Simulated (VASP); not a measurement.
# Zn2CdSeS2 (P6/mmm) in VASP: single point with PBE

Aim: the single point of Zn2CdSeS2 with PBE.

Program: VASP 6.6.1. These are calculated values, not measurements. Logs are shortened: lines on timing, memory, paths and dates and some standing lists are left out, and cuts for length are marked.

## 1. The cell of the first run

It takes space group P6/mmm (No. 191, hexagonal). The conventional cell has a = 4.601 Å, b = 4.601 Å, c = 9.970 Å, α = 90.00°, β = 90.00°, γ = 120.00°. Within 3.5 Å of Zn (site symmetry -6m2) lie 3 Zn at 2.66 Å and 3 Se at 2.66 Å. Within 3.2 Å of Cd (site symmetry 6/mmm) lie 2 S at 2.39 Å. Within 3.4 Å of Se (site symmetry 6/mmm) lie 2 S at 2.60 Å and 6 Zn at 2.66 Å. Within 3.2 Å of S (site symmetry 6mm) lie 1 Cd at 2.39 Å and 1 Se at 2.60 Å.

The cell was generated, and may not be a known phase.

## 2. Single point, PBE

INCAR

```
SYSTEM = Zn2CdSeS2
PREC = Accurate
ENCUT = 500
EDIFF = 1E-6
ISMEAR = 0
SIGMA = 0.15
LREAL = .FALSE.
LASPH = .TRUE.
NELM = 120
ALGO = Normal
ISIF = 2
LWAVE = .FALSE.
LCHARG = .FALSE.
GGA = PE
NBANDS = 36
GGA_COMPAT = .FALSE.
```

KPOINTS

```
Automatic mesh
0
G
  3 3 2
  0 0 0
```

POSCAR

```
Zn2CdSeS2
1.0
    4.6010409928     -0.0000000028      0.0000000000
   -2.3005204940      3.9846183850      0.0000000000
    0.0000000000      0.0000000000      9.9704772494
Zn Cd Se S
2 1 1 2
Direct
    0.3333333333      0.6666666667      0.5000000000
    0.6666666667      0.3333333333      0.5000000000
    0.0000000000      0.0000000000      0.0000000000
    0.0000000000      0.0000000000      0.5000000000
    0.0000000000      0.0000000000      0.2393453163
    0.0000000000      0.0000000000      0.7606546837
```

Potentials or basis: VASP PAW PBE potentials, release 64 (Zn, Cd, Se, S).

Launch:

```bash
> cat potpaw_PBE.64/Zn/POTCAR potpaw_PBE.64/Cd/POTCAR potpaw_PBE.64/Se/POTCAR potpaw_PBE.64/S/POTCAR > POTCAR
> mpirun -np 1 vasp_std > vasp.out
```

OUTCAR:

```text
SYSTEM = Zn2CdSeS2
   PREC = Accurate
   ENCUT = 500
   EDIFF = 1E-6
   ISMEAR = 0
   LREAL = .FALSE.
   LASPH = .TRUE.
   NELM = 120
   ISIF = 2
   GGA = PE

 ion  position               nearest neighbor table
   1  0.333  0.667  0.500-   2 2.66   2 2.66   4 2.66   4 2.66   4 2.66   2 2.66
   2  0.667  0.333  0.500-   1 2.66   1 2.66   4 2.66   4 2.66   4 2.66   1 2.66
   3  0.000  0.000  0.000-   5 2.39   6 2.39
   4  0.000  0.000  0.500-   5 2.60   6 2.60   1 2.66   2 2.66   1 2.66   2 2.66   2 2.66   1 2.66

   5  0.000  0.000  0.239-   3 2.39   4 2.60
   6  0.000  0.000  0.761-   3 2.39   4 2.60

  LATTYP: Found a hexagonal cell.
 ALAT       =     4.6010409928
 C/A-ratio  =     2.1670046550

  Lattice vectors:

 A1 = (   4.6010409928,  -0.0000000028,   0.0000000000)
 A2 = (  -2.3005204940,   3.9846183850,   0.0000000000)
 A3 = (   0.0000000000,   0.0000000000,   9.9704772494)

Analysis of symmetry for initial positions (statically):
=====================================================================
 Subroutine PRICEL returns:
 Original cell was already a primitive cell.

 Routine SETGRP: Setting up the symmetry group for a
 hexagonal supercell.

 Subroutine GETGRP returns: Found 24 space group operations
 (whereof 24 operations were pure point group operations)
 out of a pool of 24 trial point group operations.

The static configuration has the point symmetry D_6h.

Analysis of symmetry for dynamics (positions and initial velocities):
=====================================================================
 Subroutine PRICEL returns:
 Original cell was already a primitive cell.

 Routine SETGRP: Setting up the symmetry group for a
 hexagonal supercell.

 Subroutine GETGRP returns: Found 24 space group operations
 (whereof 24 operations were pure point group operations)
 out of a pool of 24 trial point group operations.

The dynamic configuration has the point symmetry D_6h.

 Subroutine INISYM returns: Found 24 space group operations
 (whereof 24 operations are pure point group operations),
 and found     1 'primitive' translations

----------------------------------------------------------------------------------------

                                     Primitive cell

  volume of cell :     182.7927

  direct lattice vectors                    reciprocal lattice vectors
     4.601040993 -0.000000003  0.000000000     0.217342119  0.125482531  0.000000000
    -2.300520494  3.984618385  0.000000000     0.000000000  0.250965062  0.000000000
     0.000000000  0.000000000  9.970477249     0.000000000  0.000000000  0.100296102

  length of vectors
     4.601040993  4.601040993  9.970477249     0.250965062  0.250965062  0.100296102

  position of ions in fractional coordinates (direct lattice)
     0.333333333  0.666666667  0.500000000
     0.666666667  0.333333333  0.500000000
     0.000000000  0.000000000  0.000000000
     0.000000000  0.000000000  0.500000000
     0.000000000  0.000000000  0.239345316
     0.000000000  0.000000000  0.760654684

  ion indices of the primitive-cell ions
   primitive index   ion index
                 1           1
                 2           2
                 3           3
                 4           4
                 5           5
                 6           6

----------------------------------------------------------------------------------------

 KPOINTS: Automatic mesh

Automatic generation of k-mesh.
 Grid dimensions read from file:
 generate k-points for:    3    3    2

 Generating k-lattice:

  Cartesian coordinates                     Fractional coordinates (reciprocal lattice)
     0.072447373  0.041827510  0.000000000     0.333333333  0.000000000  0.000000000
     0.000000000  0.083655021  0.000000000     0.000000000  0.333333333  0.000000000
     0.000000000  0.000000000  0.050148051     0.000000000  0.000000000  0.500000000

  Length of vectors
     0.083655021  0.083655021  0.050148051

  Shift w.r.t. Gamma in fractional coordinates (k-lattice)
     0.000000000  0.000000000  0.000000000

 Subroutine IBZKPT returns following result:
 ===========================================

 Found      6 irreducible k-points:

 Following reciprocal coordinates:
            Coordinates               Weight
  0.000000  0.000000  0.000000      1.000000
  0.333333 -0.000000  0.000000      6.000000
  0.333333  0.333333  0.000000      2.000000
  0.000000  0.000000  0.500000      1.000000
  0.333333 -0.000000  0.500000      6.000000
  0.333333  0.333333  0.500000      2.000000
   k-points           NKPTS =      6   k-points in BZ     NKDIM =      6   number of bands    NBANDS=     36
   number of dos      NEDOS =    301   number of ions     NIONS =      6
   total plane-waves  NPLWV = 103680
   dimension x,y,z NGX =    36 NGY =   36 NGZ =   80
   dimension x,y,z NGXF=    72 NGYF=   72 NGZF=  160
   ions per type =               2   1   1   2
   NGX,Y,Z   is equivalent  to a cutoff of  13.01, 13.01, 13.34 a.u.
   NGXF,Y,Z  is equivalent  to a cutoff of  26.02, 26.02, 26.68 a.u.
 SYSTEM =  Zn2CdSeS2
   PREC   = accura    normal or accurate (medium, high low for compatibility)
   ISTART =      0    job   : 0-new  1-cont  2-samecut
   ICHARG =      2    charge: 1-file 2-atom 10-const
   ISPIN  =      1    spin polarized calculation?
   LNONCOLLINEAR =      F non collinear calculations
   LSORBIT =      F    spin-orbit coupling
   LASPH  =      T    aspherical Exc in radial PAW
   ENCUT  =  500.0 eV  36.75 Ry    6.06 a.u.   8.39  8.39 18.18*2*pi/ulx,y,z
   NELM   =    120;   NELMIN=  2; NELMDL= -5     # of ELM steps
   EDIFF  = 0.1E-05   stopping-criterion for ELM
   LREAL  =      F    real-space projection
   EDIFFG = 0.1E-04   stopping-criterion for IOM
   NSW    =      0    number of steps for IOM
   IBRION =     -1    ionic relax: 0-MD 1-quasi-New 2-CG
   NFREE  =      0    steps in history (QN), initial steepest desc. (CG)
   ISIF   =      2    stress and relaxation
   ISYM   =      2    0-nonsym 1-usesym 2-fastsym
   POTIM  = 0.5000    time-step for ionic-motion
   TEBEG  =    0.0;   TEEND  =   0.0 temperature during run
   PSTRESS=    0.0 pullay stress
   NELECT =      54.0000    total number of electrons
   NUPDOWN=      -1.0000    fix difference up-down
   EMIN   =  10.00;   EMAX   =-10.00  energy-range for DOS
   EFERMI =   0.00;   METHOD = LEGACY
   ISMEAR =     0;   SIGMA  =   0.15  broadening in eV -4-tet -1-fermi 0-gaus
   EFERMI_NEDOS =   21; number of points for ismear=-14 and -15
   IALGO  =     38    algorithm
   IMIX   =      4    mixing-type and parameters
     AMIX     =   0.40;   BMIX     =  1.00
     AMIX_MAG =   1.60;   BMIX_MAG =  1.00
  volume/ion in A,a.u.               =      30.47       205.59
  Fermi-wavevector in a.u.,A,eV,Ry     =   1.090318  2.060402 16.174513  1.188793
  Thomas-Fermi vector in A             =   2.226540
   LORBIT       =      0    0 simple, 1 ext, 2 COOP (PROOUT), +10 PAW based schemes
   GGA     = PE    functional components
   LHFCALC =     F    Hartree Fock is set to
   AEXX    =    0.0000 exact exchange contribution
   IVDW    =     0    specifies the selected vdW correction
   LEPSILON=     F    determine dielectric tensor
   LRPA    =     F    only Hartree local field effects (RPA)
 non-spin polarized calculation
 Gauss-broadening in eV      SIGMA  =   0.15
  energy-cutoff  :      500.00
  volume of cell :      182.79
 maximum number of plane-waves:      4680
 NGX is ok and might be reduce to    36

 number of electron      54.0000044 magnetization

 Free energy of the ion-electron system (eV)
  ---------------------------------------------------
  ext. energy  EPLUGINS =         0.00000000
  ---------------------------------------------------
  free energy    TOTEN  =       -12.63091889 eV

  energy without entropy =      -12.58891927  energy(sigma->0) =      -12.60991908

 E-fermi :   0.1524     XC(G=0):  -7.9090

 val. band max:        0.1376087166   @ k =   0.3333  -0.0000   0.5000
 cond. band min:       0.3002846440   @ k =   0.0000   0.0000   0.5000
 fundamental gap:      0.1626759274
 Fermi energy:         0.1523625567

 k-point     1 :       0.0000    0.0000    0.0000
  band No.  band energies     occupation
      1     -14.9756      2.00000
      2     -11.1196      2.00000
      3     -11.1150      2.00000
      4      -8.2117      2.00000
      5      -8.2117      2.00000
      6      -7.8665      2.00000
[... 28 lines left out ...]
     35       7.1113      0.00000
     36       7.1113      0.00000

 k-point     2 :       0.3333   -0.0000    0.0000
  band No.  band energies     occupation
      1     -14.7303      2.00000
      2     -11.0501      2.00000
      3     -11.0480      2.00000
      4      -8.5543      2.00000
      5      -8.1936      2.00000
      6      -7.9491      2.00000
[... 28 lines left out ...]
     35       6.3350      0.00000
     36       7.2661      0.00000

 k-point     3 :       0.3333    0.3333    0.0000
  band No.  band energies     occupation
      1     -14.6036      2.00000
      2     -11.0150      2.00000
      3     -11.0147      2.00000
      4      -8.1091      2.00000
      5      -8.1091      2.00000
      6      -8.0396      2.00000
[... 28 lines left out ...]
     35       4.1841      0.00000
     36       8.3209      0.00000

 k-point     4 :       0.0000    0.0000    0.5000
  band No.  band energies     occupation
      1     -14.9723      2.00000
      2     -11.5161      2.00000
      3     -10.5896      2.00000
      4      -8.2119      2.00000
      5      -8.2119      2.00000
      6      -7.8665      2.00000
[... 28 lines left out ...]
     35       6.5872      0.00000
     36       6.5872      0.00000

 k-point     5 :       0.3333   -0.0000    0.5000
  band No.  band energies     occupation
      1     -14.7264      2.00000
      2     -11.4566      2.00000
      3     -10.5057      2.00000
      4      -8.5541      2.00000
      5      -8.1936      2.00000
      6      -7.9402      2.00000
[... 28 lines left out ...]
     35       5.8744      0.00000
     36       7.2170      0.00000

 k-point     6 :       0.3333    0.3333    0.5000
  band No.  band energies     occupation
      1     -14.5993      2.00000
      2     -11.4265      2.00000
      3     -10.4646      2.00000
      4      -8.1092      2.00000
      5      -8.1092      2.00000
      6      -8.0204      2.00000
[... 28 lines left out ...]
     35       5.5705      0.00000
     36       8.4946      0.00000

------------------------ aborting loop because EDIFF is reached ----------------------------------------

  FORCE on cell =-STRESS in cart. coord.  units (eV):
  Direction    XX          YY          ZZ          XY          YZ          ZX
  --------------------------------------------------------------------------------------
  -------------------------------------------------------------------------------------
  Total        0.0524677      0.0524677     -0.1548486     -0.0000000      0.0000000      0.0000000
  in kB        0.4598791      0.4598791     -1.3572479     -0.0000000      0.0000000      0.0000000
  external PRESSURE =      -0.1458299 kB  Pullay stress =       0.0000000 kB

 VOLUME and BASIS-vectors are now :
 -----------------------------------------------------------------------------
  energy-cutoff  :      500.00
  volume of cell :      182.79
      direct lattice vectors                 reciprocal lattice vectors
     4.601040993 -0.000000003  0.000000000     0.217342119  0.125482531  0.000000000
    -2.300520494  3.984618385  0.000000000     0.000000000  0.250965062  0.000000000
     0.000000000  0.000000000  9.970477249     0.000000000  0.000000000  0.100296102

 POSITION                                       TOTAL-FORCE (eV/Angst)
 -----------------------------------------------------------------------------------
      0.00000      2.65641      4.98524        -0.000000     -0.000000     -0.000000
      2.30052      1.32821      4.98524         0.000000      0.000000     -0.000000
      0.00000      0.00000      0.00000        -0.000000      0.000000     -0.000000
      0.00000      0.00000      4.98524        -0.000000      0.000000     -0.000000
      0.00000      0.00000      2.38639        -0.000000      0.000000      0.054179
      0.00000      0.00000      7.58409         0.000000     -0.000000     -0.054179
 -----------------------------------------------------------------------------------
    total drift:                                0.000000      0.000000     -0.000000

  FREE ENERGIE OF THE ION-ELECTRON SYSTEM (eV)
  ---------------------------------------------------
  free  energy   TOTEN  =       -12.6309188880 eV

  energy  without entropy=      -12.5889192694  energy(sigma->0) =      -12.60991908
```

Wall time 45 s (1 thread of Intel Xeon 8481C, shared host); peak memory 0.32 GiB.

What came out:

```yaml
Free_energy: -12.6309 eV
Pressure: 0.0 GPa
Largest_force: 0.054 eV/Å
Band_gap_on_the_k_mesh: zero (bands 27 and 28 overlap by 1.31 eV)
```

Forces on the atoms (eV/Å):
```
Zn   0.000  0.000  0.000
Zn   0.000  0.000  0.000
Cd   0.000  0.000  0.000
Se   0.000  0.000  0.000
S    0.000  0.000  0.054
S    0.000  0.000 -0.054
```

Caveat: the k points lie up to 0.53 Å⁻¹ apart, too coarse for converged energies and pressures of a metal.

The gap in the log of VASP goes by the Fermi energy; the results here count the filled bands.